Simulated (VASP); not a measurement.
# AlTlH2 (R-3m) in VASP: single point with PBE

Aim: the single point of AlTlH2 with PBE.

Program: VASP 6.6.1. These are calculated values, not measurements. Logs are shortened: lines on timing, memory, paths and dates and some standing lists are left out, and cuts for length are marked.

### Step 1. The cell of the first run

It takes space group R-3m (No. 166, trigonal). Conventional cell: a = 5.311 Å, b = 5.311 Å, c = 13.690 Å, α = 90.00°, β = 90.00°, γ = 120.00°. Within 2.2 Å of H (site symmetry 2/m) lie 2 Al at 1.67 Å. Within 2.2 Å of H (site symmetry -3m) lie 2 Al at 1.63 Å. Within 4.1 Å of Tl (site symmetry 3m) lie 12 H at 3.12 to 3.26 Å and 10 Al at 3.24 to 3.86 Å and 4 Tl at 3.29 to 3.37 Å. Al (site symmetry 3m) has 4 H at 1.63 to 1.67 Å within 2.2 Å.

### Step 2. Single point, PBE

The input, INCAR:

```
ALGO = Normal
EDIFF = 1E-6
ENCUT = 500
GGA = PE
GGA_COMPAT = F
ISIF = 2
ISMEAR = -1
LASPH = T
LCHARG = F
LREAL = F
LWAVE = F
NBANDS = 28
NELM = 120
PREC = Accurate
SIGMA = 0.0116
```

The input, KPOINTS:

```
k-points
0
Gamma
  5 5 5
```

The input, POSCAR:

```
AlTlH2
1.0
    2.6554600000      4.5993880000      0.0000000000
   -2.6554600000      4.5993880000      0.0000000000
   -2.6554600000      1.5331260000      4.5634900000
H Tl Al
4 2 2
Direct
    0.5000000000      0.5000000000      0.0000000000
    0.0000000000      0.5000000000      0.0000000000
    0.5000000000      0.0000000000      0.0000000000
    0.5000000000      0.0000000000      0.5000000000
    0.1230000000      0.7540000000      0.3690000000
    0.8770000000      0.2460000000      0.6310000000
    0.3810000000      0.2380000000      0.1430000000
    0.6190000000      0.7620000000      0.8570000000
```

Potentials or basis: VASP PAW PBE potentials, release 64 (H, Tl_d, Al).

The run is started by

```bash
$ cat potpaw_PBE.64/H/POTCAR potpaw_PBE.64/Tl_d/POTCAR potpaw_PBE.64/Al/POTCAR > POTCAR
$ mpirun -np 1 vasp_std > vasp.out
```

OUTCAR:

```text
EDIFF = 1E-6
   ENCUT = 500
   GGA = PE
   ISIF = 2
   ISMEAR = -1
   LASPH = T
   LREAL = F
   NELM = 120
   PREC = Accurate

 ion  position               nearest neighbor table
   1  0.500  0.500  0.000-   7 1.67   8 1.67
   2  0.000  0.500  0.000-   7 1.67   8 1.67
   3  0.500  0.000  0.000-   7 1.67   8 1.67
   4  0.500  0.000  0.500-   7 1.63   8 1.63
   5  0.123  0.754  0.369-   7 3.24   7 3.24   7 3.24   6 3.29   6 3.29   6 3.29   6 3.37   7 3.53

   6  0.877  0.246  0.631-   8 3.24   8 3.24   8 3.24   5 3.29   5 3.29   5 3.29   5 3.37   8 3.53

   7  0.381  0.238  0.143-   4 1.63   1 1.67   3 1.67   2 1.67   5 3.24   5 3.24   5 3.24   8 3.26
                             8 3.33   8 3.33   8 3.33   5 3.53
   8  0.619  0.762  0.857-   4 1.63   1 1.67   3 1.67   2 1.67   6 3.24   6 3.24   6 3.24   7 3.26
                             7 3.33   7 3.33   7 3.33   6 3.53

  LATTYP: Found a trigonal (rhomboedric) cell.
 ALAT       =     5.4979436268
 COS(alpha) =     0.5334384356

  Lattice vectors:

 A1 = (   2.6554600000,   1.5331260000,   4.5634900000)
 A2 = (  -2.6554600000,   1.5331260000,   4.5634900000)
 A3 = (   0.0000000000,  -3.0662620000,   4.5634900000)

Analysis of symmetry for initial positions (statically):
=====================================================================
 Subroutine PRICEL returns:
 Original cell was already a primitive cell.

 Routine SETGRP: Setting up the symmetry group for a
 trigonal (rhombohedral) supercell.

 Subroutine GETGRP returns: Found 12 space group operations
 (whereof 12 operations were pure point group operations)
 out of a pool of 12 trial point group operations.

The static configuration has the point symmetry D_3d.

Analysis of symmetry for dynamics (positions and initial velocities):
=====================================================================
 Subroutine PRICEL returns:
 Original cell was already a primitive cell.

 Routine SETGRP: Setting up the symmetry group for a
 trigonal (rhombohedral) supercell.

 Subroutine GETGRP returns: Found 12 space group operations
 (whereof 12 operations were pure point group operations)
 out of a pool of 12 trial point group operations.

The dynamic configuration has the point symmetry D_3d.

 Subroutine INISYM returns: Found 12 space group operations
 (whereof 12 operations are pure point group operations),
 and found     1 'primitive' translations

----------------------------------------------------------------------------------------

                                     Primitive cell

  volume of cell :     111.4723

  direct lattice vectors                    reciprocal lattice vectors
     2.655460000  4.599388000  0.000000000     0.188291294  0.108710115  0.073043591
    -2.655460000  4.599388000  0.000000000    -0.188291294  0.108710115 -0.146086943
    -2.655460000  1.533126000  4.563490000     0.000000000  0.000000000  0.219130534

  length of vectors
     5.310916850  5.310916850  5.497943627     0.229361869  0.261940634  0.219130534

  position of ions in fractional coordinates (direct lattice)
     0.500000000  0.500000000  0.000000000
     0.000000000  0.500000000  0.000000000
     0.500000000  0.000000000  0.000000000
     0.500000000  1.000000000  0.500000000
     0.123000000  0.754000000  0.369000000
     0.877000000  0.246000000  0.631000000
     0.381000000  0.238000000  0.143000000
     0.619000000  0.762000000  0.857000000

  ion indices of the primitive-cell ions
   primitive index   ion index
                 1           1
                 2           2
                 3           3
                 4           4
                 5           5
                 6           6
                 7           7
                 8           8

----------------------------------------------------------------------------------------

 KPOINTS: k-points

Automatic generation of k-mesh.
 Grid dimensions read from file:
 generate k-points for:    5    5    5

 Generating k-lattice:

  Cartesian coordinates                     Fractional coordinates (reciprocal lattice)
     0.037658259  0.021742023  0.014608718     0.200000000 -0.000000000  0.000000000
    -0.037658259  0.021742023 -0.029217389    -0.000000000  0.200000000  0.000000000
     0.000000000  0.000000000  0.043826107     0.000000000  0.000000000  0.200000000

  Length of vectors
     0.045872374  0.052388127  0.043826107

  Shift w.r.t. Gamma in fractional coordinates (k-lattice)
     0.000000000  0.000000000  0.000000000

 Subroutine IBZKPT returns following result:
 ===========================================

 Found     19 irreducible k-points:

 Following reciprocal coordinates:
            Coordinates               Weight
  0.000000  0.000000  0.000000      1.000000
  0.200000  0.000000  0.000000      6.000000
  0.400000  0.000000  0.000000      6.000000
  0.000000  0.200000 -0.000000      6.000000
  0.400000  0.200000 -0.000000      6.000000
 -0.400000  0.200000  0.000000     12.000000
[... 11 lines left out ...]
  0.000000  0.000000  0.400000      2.000000
  0.200000  0.000000  0.400000      6.000000
   k-points           NKPTS =     19   k-points in BZ     NKDIM =     19   number of bands    NBANDS=     28
   number of dos      NEDOS =    301   number of ions     NIONS =      8
   total plane-waves  NPLWV =  64000
   dimension x,y,z NGX =    40 NGY =   40 NGZ =   40
   dimension x,y,z NGXF=    80 NGYF=   80 NGZF=   80
   ions per type =               4   2   2
   NGX,Y,Z   is equivalent  to a cutoff of  12.52, 12.52, 12.10 a.u.
   NGXF,Y,Z  is equivalent  to a cutoff of  25.04, 25.04, 24.19 a.u.
 SYSTEM =  unknown system
   PREC   = accura    normal or accurate (medium, high low for compatibility)
   ISTART =      0    job   : 0-new  1-cont  2-samecut
   ICHARG =      2    charge: 1-file 2-atom 10-const
   ISPIN  =      1    spin polarized calculation?
   LNONCOLLINEAR =      F non collinear calculations
   LSORBIT =      F    spin-orbit coupling
   LASPH  =      T    aspherical Exc in radial PAW
   ENCUT  =  500.0 eV  36.75 Ry    6.06 a.u.   9.68  9.68 10.02*2*pi/ulx,y,z
   NELM   =    120;   NELMIN=  2; NELMDL= -5     # of ELM steps
   EDIFF  = 0.1E-05   stopping-criterion for ELM
   LREAL  =      F    real-space projection
   EDIFFG = 0.1E-04   stopping-criterion for IOM
   NSW    =      0    number of steps for IOM
   IBRION =     -1    ionic relax: 0-MD 1-quasi-New 2-CG
   NFREE  =      0    steps in history (QN), initial steepest desc. (CG)
   ISIF   =      2    stress and relaxation
   ISYM   =      2    0-nonsym 1-usesym 2-fastsym
   POTIM  = 0.5000    time-step for ionic-motion
   TEBEG  =    0.0;   TEEND  =   0.0 temperature during run
   PSTRESS=    0.0 pullay stress
   NELECT =      36.0000    total number of electrons
   NUPDOWN=      -1.0000    fix difference up-down
   EMIN   =  10.00;   EMAX   =-10.00  energy-range for DOS
   EFERMI =   0.00;   METHOD = LEGACY
   ISMEAR =    -1;   SIGMA  =   0.01  broadening in eV -4-tet -1-fermi 0-gaus
   EFERMI_NEDOS =   21; number of points for ismear=-14 and -15
   IALGO  =     38    algorithm
   IMIX   =      4    mixing-type and parameters
     AMIX     =   0.40;   BMIX     =  1.00
     AMIX_MAG =   1.60;   BMIX_MAG =  1.00
  volume/ion in A,a.u.               =      13.93        94.03
  Fermi-wavevector in a.u.,A,eV,Ry     =   1.123190  2.122522 17.164519  1.261557
  Thomas-Fermi vector in A             =   2.259855
   LORBIT       =      0    0 simple, 1 ext, 2 COOP (PROOUT), +10 PAW based schemes
   GGA     = PE    functional components
   LHFCALC =     F    Hartree Fock is set to
   AEXX    =    0.0000 exact exchange contribution
   IVDW    =     0    specifies the selected vdW correction
   LEPSILON=     F    determine dielectric tensor
   LRPA    =     F    only Hartree local field effects (RPA)
 non-spin polarized calculation
  energy-cutoff  :      500.00
  volume of cell :      111.47
 maximum number of plane-waves:      2854
   NGX = 19   NGY = 19   NGZ = 21

 number of electron      35.9999999 magnetization

 Free energy of the ion-electron system (eV)
  ---------------------------------------------------
  ext. energy  EPLUGINS =         0.00000000
  ---------------------------------------------------
  free energy    TOTEN  =       -22.59161390 eV

  energy without entropy =      -22.58953997  energy(sigma->0) =      -22.59057693

 E-fermi :   5.7703     XC(G=0):  -9.7876

 val. band max:        5.7684880175   @ k =   0.4000   0.0000   0.2000
 cond. band min:       5.8987096867   @ k =  -0.2000   0.4000   0.0000
 fundamental gap:      0.1302216692
 Fermi energy:         5.7703468569

 k-point     1 :       0.0000    0.0000    0.0000
  band No.  band energies     occupation
      1      -5.8510      2.00000
      2      -5.8510      2.00000
      3      -5.7951      2.00000
      4      -5.7819      2.00000
      5      -5.7819      2.00000
      6      -5.5223      2.00000
[... 20 lines left out ...]
     27      14.3876      0.00000
     28      14.3876      0.00000

 k-point     2 :       0.2000    0.0000    0.0000
  band No.  band energies     occupation
      1      -5.8683      2.00000
      2      -5.8574      2.00000
      3      -5.8224      2.00000
      4      -5.7428      2.00000
      5      -5.7374      2.00000
      6      -5.5270      2.00000
[... 20 lines left out ...]
     27      12.7550      0.00000
     28      12.9851      0.00000

 k-point     3 :       0.4000    0.0000    0.0000
  band No.  band energies     occupation
      1      -5.8648      2.00000
      2      -5.8548      2.00000
      3      -5.8302      2.00000
      4      -5.7533      2.00000
      5      -5.7205      2.00000
      6      -5.5611      2.00000
[... 461 lines left out ...]
      3      -5.8211      2.00000
      4      -5.7522      2.00000
      5      -5.7522      2.00000
      6      -5.5680      2.00000
[... 20 lines left out ...]
     27      12.4820      0.00000
     28      13.0605      0.00000

 k-point    19 :       0.2000    0.0000    0.4000
  band No.  band energies     occupation
      1      -5.9301      2.00000
      2      -5.8901      2.00000
      3      -5.7936      2.00000
      4      -5.7274      2.00000
      5      -5.6991      2.00000
      6      -5.5910      2.00000
[... 20 lines left out ...]
     27      12.2235      0.00000
     28      13.8420      0.00000

------------------------ aborting loop because EDIFF is reached ----------------------------------------

  FORCE on cell =-STRESS in cart. coord.  units (eV):
  Direction    XX          YY          ZZ          XY          YZ          ZX
  --------------------------------------------------------------------------------------
  -------------------------------------------------------------------------------------
  Total        3.2100599      3.2100548      4.6552921     -0.0000000     -0.0000034     -0.0000000
  in kB       46.1377925     46.1377195     66.9099345     -0.0000000     -0.0000489     -0.0000000
  external PRESSURE =      53.0618155 kB  Pullay stress =       0.0000000 kB

 VOLUME and BASIS-vectors are now :
 -----------------------------------------------------------------------------
  energy-cutoff  :      500.00
  volume of cell :      111.47
      direct lattice vectors                 reciprocal lattice vectors
     2.655460000  4.599388000  0.000000000     0.188291294  0.108710115  0.073043591
    -2.655460000  4.599388000  0.000000000    -0.188291294  0.108710115 -0.146086943
    -2.655460000  1.533126000  4.563490000     0.000000000  0.000000000  0.219130534

 POSITION                                       TOTAL-FORCE (eV/Angst)
 -----------------------------------------------------------------------------------
      0.00000      4.59939      0.00000         0.000000     -0.000000      0.000000
     -1.32773      2.29969      0.00000        -0.000000      0.000000      0.000000
      1.32773      2.29969      0.00000        -0.000000     -0.000000      0.000000
      0.00000      3.06626      2.28174         0.000000     -0.000000      0.000000
     -2.65546      4.59939      1.68393        -0.000000     -0.000000      0.049646
     -0.00000      6.13252      2.87956         0.000000      0.000000     -0.049646
      0.00000      3.06626      0.65258         0.000000     -0.000000      0.046025
     -2.65546      7.66564      3.91091        -0.000000      0.000000     -0.046025
 -----------------------------------------------------------------------------------
    total drift:                               -0.000000      0.000000     -0.000000

  FREE ENERGIE OF THE ION-ELECTRON SYSTEM (eV)
  ---------------------------------------------------
  free  energy   TOTEN  =       -22.5916139031 eV

  energy  without entropy=      -22.5895399665  energy(sigma->0) =      -22.59057693
```

Wall time 49 s (1 thread of Intel Xeon 8481C, shared host); peak memory 0.27 GiB.

Results:

```
Free energy            : -22.5916 eV
Pressure               : 5.3 GPa
Largest force          : 0.050 eV/Å
Band gap on the k mesh : zero (bands 18 and 19 overlap by 0.74 eV)
```

Forces in eV/Å, atoms in the order of the input:
```
H    0.000  0.000  0.000
H    0.000  0.000  0.000
H    0.000  0.000  0.000
H    0.000  0.000  0.000
Tl   0.000  0.000  0.050
Tl   0.000  0.000 -0.050
Al   0.000  0.000  0.046
Al   0.000  0.000 -0.046
```

Stress tensor (GPa, compression positive):
```
4.61 0.00 0.00
0.00 4.61 0.00
0.00 0.00 6.69
```

Levels at points of the mesh, in eV from the Fermi level:
```
           k point  band 16  band 17  band 18  band 19  band 20  band 21
(0.00, 0.00, 0.00)    -3.69    -0.85    -0.36    -0.36    -0.19     0.99
```

Caveat: the cell stands under pressure; spin-orbit coupling is left out, which moves the levels of the heavy elements.

The gap in the log of VASP goes by the Fermi energy; the results here count the filled bands.